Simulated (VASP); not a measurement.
# GdN (Fm-3m) in VASP: single point with PBE+U

Aim: the single point of GdN with PBE+U.

Everything below comes from runs of VASP 6.6.1. Logs are shortened: lines on timing, memory, paths and dates and some standing lists are left out, and cuts for length are marked.

### 1 The cell of the first run

It takes space group Fm-3m (No. 225, cubic). Conventional cell: a = 5.002 Å, b = 5.002 Å, c = 5.002 Å, α = 90.00°, β = 90.00°, γ = 90.00°. Within 3.3 Å of Gd (site symmetry m-3m) lie 6 N at 2.50 Å. Within 3.3 Å of N (site symmetry m-3m) lie 6 Gd at 2.50 Å.

### 2 Single point, PBE+U

INCAR

```
PREC = Accurate
ENCUT = 1330
EDIFF = 1E-6
ISMEAR = 0
SIGMA = 0.05
LREAL = F
LASPH = T
NELM = 200
ALGO = Normal
ISIF = 2
LWAVE = F
LCHARG = F
LMAXMIX = 6
LDAU = T
LDAUTYPE = 2
LDAUL = 3 -1
LDAUU = 6 0
LDAUJ = 0 0
LDAUPRINT = 1
GGA = PE
NBANDS = 18
GGA_COMPAT = F
```

KPOINTS

```
Automatic mesh
0
Gamma
  10 10 10
```

POSCAR

```
GdN
1.0
    0.0000000000      2.5011167849      2.5011167849
    2.5011167849      0.0000000000      2.5011167849
    2.5011167849      2.5011167849      0.0000000000
Gd N
1 1
Direct
    0.5000000000      0.5000000000      0.5000000000
    0.0000000000      0.0000000000      0.0000000000
```

Potentials or basis: VASP PAW PBE potentials, release 64 (Gd, N_h).

Launch:

```
$ cat potpaw_PBE.64/Gd/POTCAR potpaw_PBE.64/N_h/POTCAR > POTCAR
$ mpirun -np 1 vasp_std > vasp.out
```

OUTCAR:

```text
PREC = Accurate
   ENCUT = 1330
   EDIFF = 1E-6
   ISMEAR = 0
   LREAL = F
   LASPH = T
   NELM = 200
   ISIF = 2
   GGA = PE

 ion  position               nearest neighbor table
   1  0.500  0.500  0.500-   2 2.50   2 2.50   2 2.50   2 2.50   2 2.50   2 2.50
   2  0.000  0.000  0.000-   1 2.50   1 2.50   1 2.50   1 2.50   1 2.50   1 2.50

  LATTYP: Found a face centered cubic cell.
 ALAT       =     5.0022335698

  Lattice vectors:

 A1 = (   0.0000000000,   2.5011167849,   2.5011167849)
 A2 = (   2.5011167849,   0.0000000000,   2.5011167849)
 A3 = (   2.5011167849,   2.5011167849,   0.0000000000)

Analysis of symmetry for initial positions (statically):
=====================================================================
 Subroutine PRICEL returns:
 Original cell was already a primitive cell.

 Routine SETGRP: Setting up the symmetry group for a
 face centered cubic supercell.

 Subroutine GETGRP returns: Found 48 space group operations
 (whereof 48 operations were pure point group operations)
 out of a pool of 48 trial point group operations.

The static configuration has the point symmetry O_h .

Analysis of symmetry for dynamics (positions and initial velocities):
=====================================================================
 Subroutine PRICEL returns:
 Original cell was already a primitive cell.

 Routine SETGRP: Setting up the symmetry group for a
 face centered cubic supercell.

 Subroutine GETGRP returns: Found 48 space group operations
 (whereof 48 operations were pure point group operations)
 out of a pool of 48 trial point group operations.

[... 171 lines left out ...]
  o =  0.5685  v =  0.0000  0.0000  0.0000  0.0000  0.0000  0.0000  0.0000 -0.0000 -0.0000  0.0000  0.0000  0.0015 -1.0000  0.0012      0.0000  0.0000  0.0000  0.0000  0.0000  0.0000  0.0000  0.0000  0.0000  0.0000  0.0000  0.0000  0.0000  0.0000
  o =  0.5685  v = -0.6124 -0.0000  0.7906  0.0000  0.0001  0.0000  0.0000  0.0000  0.0000  0.0000  0.0000  0.0000  0.0000  0.0000      0.0000  0.0000  0.0000  0.0000  0.0000  0.0000  0.0000  0.0000  0.0000  0.0000  0.0000  0.0000  0.0000  0.0000
  o =  0.5685  v =  0.0000  0.0000  0.0000  0.0000  0.0000  0.0000  0.0000 -0.6124 -0.0000  0.7906  0.0000  0.0001  0.0000  0.0000      0.0000  0.0000  0.0000  0.0000  0.0000  0.0000  0.0000  0.0000  0.0000  0.0000  0.0000  0.0000  0.0000  0.0000
  o =  0.5685  v =  0.0000  0.0000 -0.0001 -0.0000  0.7906  0.0019  0.6124  0.0000  0.0000  0.0000  0.0000  0.0000  0.0000  0.0000      0.0000  0.0000  0.0000  0.0000  0.0000  0.0000  0.0000  0.0000  0.0000  0.0000  0.0000  0.0000  0.0000  0.0000
  o =  0.5685  v =  0.0000  0.0000  0.0000  0.0000  0.0000  0.0000  0.0000  0.0000  0.0000 -0.0001 -0.0000  0.7906  0.0019  0.6124      0.0000  0.0000  0.0000  0.0000  0.0000  0.0000  0.0000  0.0000  0.0000  0.0000  0.0000  0.0000  0.0000  0.0000
  o =  0.6440  v =  0.0000  0.0000  0.0000  0.0000  0.0000  0.0000  0.0000  0.0001  0.0000  0.0000  1.0000 -0.0008  0.0000  0.0010      0.0000  0.0000  0.0000  0.0000  0.0000  0.0000  0.0000  0.0000  0.0000  0.0000  0.0000  0.0000  0.0000  0.0000
  o =  0.6440  v =  0.0001  0.0000  0.0000  1.0000 -0.0008  0.0000  0.0010  0.0000  0.0000  0.0000  0.0000  0.0000  0.0000  0.0000      0.0000  0.0000  0.0000  0.0000  0.0000  0.0000  0.0000  0.0000  0.0000  0.0000  0.0000  0.0000  0.0000  0.0000
  o =  0.6440  v = -0.7906  0.0000 -0.6124  0.0001 -0.0000 -0.0000  0.0000  0.0000  0.0000  0.0000  0.0000  0.0000  0.0000  0.0000      0.0000  0.0000  0.0000  0.0000  0.0000  0.0000  0.0000  0.0000  0.0000  0.0000  0.0000  0.0000  0.0000  0.0000
  o =  0.6440  v =  0.0000  0.0000  0.0000  0.0000  0.0000  0.0000  0.0000 -0.7906  0.0000 -0.6124  0.0001 -0.0000 -0.0000  0.0000      0.0000  0.0000  0.0000  0.0000  0.0000  0.0000  0.0000  0.0000  0.0000  0.0000  0.0000  0.0000  0.0000  0.0000
  o =  0.6440  v = -0.0000  0.0000 -0.0000  0.0013  0.6124  0.0000 -0.7906  0.0000  0.0000  0.0000  0.0000  0.0000  0.0000  0.0000      0.0000  0.0000  0.0000  0.0000  0.0000  0.0000  0.0000  0.0000  0.0000  0.0000  0.0000  0.0000  0.0000  0.0000
  o =  0.6440  v =  0.0000  0.0000  0.0000  0.0000  0.0000  0.0000  0.0000 -0.0000  0.0000 -0.0000  0.0013  0.6124  0.0000 -0.7906      0.0000  0.0000  0.0000  0.0000  0.0000  0.0000  0.0000  0.0000  0.0000  0.0000  0.0000  0.0000  0.0000  0.0000

 number of electron      23.0000001 magnetization

 Free energy of the ion-electron system (eV)
  ---------------------------------------------------
  ext. energy  EPLUGINS =         0.00000000
  ---------------------------------------------------
  free energy    TOTEN  =        -6.25669996 eV

  energy without entropy =       -6.20930592  energy(sigma->0) =       -6.23300294

 E-fermi :   3.8203     XC(G=0): -11.5372

 val. band max:        3.8176751459   @ k =   0.4000   0.1000   0.0000
 cond. band min:       3.8225673190   @ k =  -0.4000   0.1000   0.0000
 fundamental gap:      0.0048921731
 Fermi energy:         3.8202744897

 k-point     1 :       0.0000    0.0000    0.0000
  band No.  band energies     occupation
      1     -37.4759      2.00000
      2     -14.9946      2.00000
      3     -14.9946      2.00000
      4     -14.9946      2.00000
      5      -9.2971      2.00000
      6       2.3376      2.00000
[... 481 lines left out ...]
      5      -8.5959      2.00000
      6       1.4781      2.00000
[... 10 lines left out ...]
     17      10.3958      0.00000
     18      11.3374      0.00000

 [... further k-points ...]

------------------------ aborting loop because EDIFF is reached ----------------------------------------

  FORCE on cell =-STRESS in cart. coord.  units (eV):
  Direction    XX          YY          ZZ          XY          YZ          ZX
  --------------------------------------------------------------------------------------
  -------------------------------------------------------------------------------------
  Total       -1.0300440     -1.0300440     -1.0300440      0.0000000      0.0000000     -0.0000000
  in kB      -52.7393103    -52.7393103    -52.7393103      0.0000000      0.0000000     -0.0000000
  external PRESSURE =     -52.7393103 kB  Pullay stress =       0.0000000 kB

 VOLUME and BASIS-vectors are now :
 -----------------------------------------------------------------------------
  energy-cutoff  :     1330.00
  volume of cell :       31.29
      direct lattice vectors                 reciprocal lattice vectors
     0.000000000  2.501116785  2.501116785    -0.199910697  0.199910697  0.199910697
     2.501116785  0.000000000  2.501116785     0.199910697 -0.199910697  0.199910697
     2.501116785  2.501116785  0.000000000     0.199910697  0.199910697 -0.199910697

 POSITION                                       TOTAL-FORCE (eV/Angst)
 -----------------------------------------------------------------------------------
      2.50112      2.50112      2.50112         0.000000      0.000000      0.000000
      0.00000      0.00000      0.00000        -0.000000     -0.000000      0.000000
 -----------------------------------------------------------------------------------
    total drift:                               -0.000000     -0.000000     -0.000000

  FREE ENERGIE OF THE ION-ELECTRON SYSTEM (eV)
  ---------------------------------------------------
  free  energy   TOTEN  =        -6.2566999627 eV

  energy  without entropy=       -6.2093059209  energy(sigma->0) =       -6.23300294
```

OSZICAR:

```text
N       E                     dE             d eps       ncg     rms          rms(c)
DAV:   1     0.179599345093E+03    0.17960E+03   -0.13974E+04  2124   0.120E+04
DAV:   2     0.333021174912E+02   -0.14630E+03   -0.13635E+03  2172   0.515E+02
[... 46 lines left out ...]
DAV:  49    -0.625671388380E+01    0.38128E-05   -0.69649E-05  3116   0.856E-02    0.136E-01
DAV:  50    -0.625676247673E+01   -0.48593E-04   -0.33324E-04  2418   0.260E-01    0.873E-02
DAV:  51    -0.625670946051E+01    0.53016E-04   -0.80892E-04  1450   0.315E-01    0.779E-02
DAV:  52    -0.625670233052E+01    0.71300E-05   -0.10528E-04  2096   0.139E-01    0.659E-02
DAV:  53    -0.625670163326E+01    0.69726E-06   -0.20660E-05  1472   0.644E-02    0.443E-02
DAV:  54    -0.625669964731E+01    0.19859E-05   -0.56115E-06  1204   0.530E-02    0.257E-02
DAV:  55    -0.625669996275E+01   -0.31543E-06   -0.37889E-06  1486   0.375E-02
   1 F= -.62567000E+01 E0= -.62330029E+01  d E =-.473940E-01
```

It took 4.2 min on 1 thread of Intel Xeon 6975P-C (Granite Rapids), shared host; peak memory 0.38 GiB.

What came out:

```
Free energy            : -6.2567 eV
Pressure               : -5.3 GPa
Band gap on the k mesh : zero (an odd number of electrons rules out a gap without spin polarisation)
```

Eigenvalues of the final occupation matrices:
| site | spin | trace | eigenvalues |
| --- | --- | --- | --- |
| site 1 f | 1 | 3.64 | 0.00 0.57 0.57 0.57 0.64 0.64 0.64 |
| site 1 f | 2 | 3.64 | 0.00 0.57 0.57 0.57 0.64 0.64 0.64 |

Caveat: the cell stands under tension; spin-orbit coupling is left out, which moves the levels of the heavy elements; an odd number of electrons without spin polarisation forces a metal; a magnetic or distorted state may lie lower; the run has no spin polarisation; U without spin polarisation on a metal has little footing. Spin polarisation is off, so any magnetic state and its effect on volume and gap are missing.
